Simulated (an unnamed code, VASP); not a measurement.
# B2AsH2 in VASP and in the unnamed code

File INCAR:

```
  PREC = Accurate
  ENCUT = 560
  EDIFF = 1E-7
  ISMEAR = 0
  SIGMA = 0.1
  LREAL = False
  LASPH = True
  NELM = 120
  ALGO = Normal
  ISIF = 3
  LWAVE = False
  LCHARG = False
  GGA = PE
  IBRION = 2
  NSW = 90
  EDIFFG = -0.04
  GGA_COMPAT = False
  NELMIN = 4
```

The input KPOINTS:

```
regular mesh
0
Gamma
  6 6 4
```

File POSCAR:

```
B2AsH2
1.0
    4.3704900700      0.0000000000      0.0000000000
   -2.1852450400      3.7849554300      0.0000000000
    0.0000000000      0.0000000000      3.9556981300
B H As
2 2 1
Direct
    0.3333333300      0.6666666700      0.5000000000
    0.6666666700      0.3333333300      0.5000000000
    0.0000000000      0.0000000000      0.1417889800
    0.0000000000      0.0000000000      0.8582110200
    0.0000000000      0.0000000000      0.5000000000
```

Input for the unnamed code:

```yaml
crystal:
  lattice:
    - [4.37049007, 0.0, 0.0]
    - [-2.18524504, 3.78495543, 0.0]
    - [0.0, 0.0, 3.95569813]
  atoms:
    - { symbol: B, position: [0.33333333, 0.66666667, 0.5] }
    - { symbol: B, position: [0.66666667, 0.33333333, 0.5] }
    - { symbol: H, position: [0.0, 0.0, 0.14178898] }
    - { symbol: H, position: [0.0, 0.0, 0.85821102] }
    - { symbol: As, position: [0.0, 0.0, 0.5] }
basis:
  ecutwfc: 420
kpoints:
  mp_grid: { grid: [6, 6, 4] }
hamiltonian:
  xc: pbe
scf:
  occupations: { method: gaussian, width: 0.1 }
  lower_state_search: "off"
output:
  forces: true
  stress: true
  eigenvalues: true
relax:
  adjacent_minimum: "off"
  f_tol: 0.04
  max_steps: 70
  cell: { stress_tol: 0.4 }
```

Alike in both runs: task relaxation of cell and atoms; functional PBE; k mesh 6 × 6 × 4; occupations gaussian, width 0.1 eV; no spin polarisation.

|  | VASP | unnamed code |
| --- | --- | --- |
| version | VASP 6.6.1 | unnamed code |
| potentials or method | VASP PAW PBE potentials, release 64 (B, H, As_d), cutoff 560 eV | scalar-relativistic, plane waves, PAW |
| valence electrons in the cell | 23 | 23 |

The unnamed code gave:

| Quantity | Value |
| --- | --- |
| gap on the k mesh at the Fermi level, each at its own relaxed structure (eV) | none |
| relaxed volume (Å³/atom) | 18.41 |
| relaxed length of the cell vector where the two differ most in proportion (Å) | 7.403 |

Task: Which values does VASP return?

Result: gap on the k mesh at the Fermi level, each at its own relaxed structure (eV): none; relaxed volume (Å³/atom): 15.46; relaxed length of the cell vector where the two differ most in proportion (Å): 6.243.

A gap of «none» marks a metal or a gap that the smearing closes. One of these differences is far larger than is usual between the two programs; its cause wasn't traced.

The k mesh is coarse, so the values compare programs but aren't converged. Noted on VASP's run: the volume moved by over 15 %.

Time and hardware:

|  | VASP | unnamed code |
| --- | --- | --- |
| wall time | not given | 120 s |
| run on | 1 core | 1 thread |
| processor | Intel Xeon Platinum 8124M (Skylake/Cascade Lake) | Intel Xeon at 2.5 GHz (Skylake/Cascade Lake) |
| launch command | `mpirun -np 1 vasp_std > vasp.out` | `dft run input.yaml --threads 1 --pin off --max-ram 2560MiB --backend cpu --events-out ev --progress --plain --runs-dir out` |

Each time is that of a single run on a shared host, so it is rough. The unnamed code's time covers its whole relaxation, of 27 steps. The unnamed code was a development build. These times show the scale of the cost.
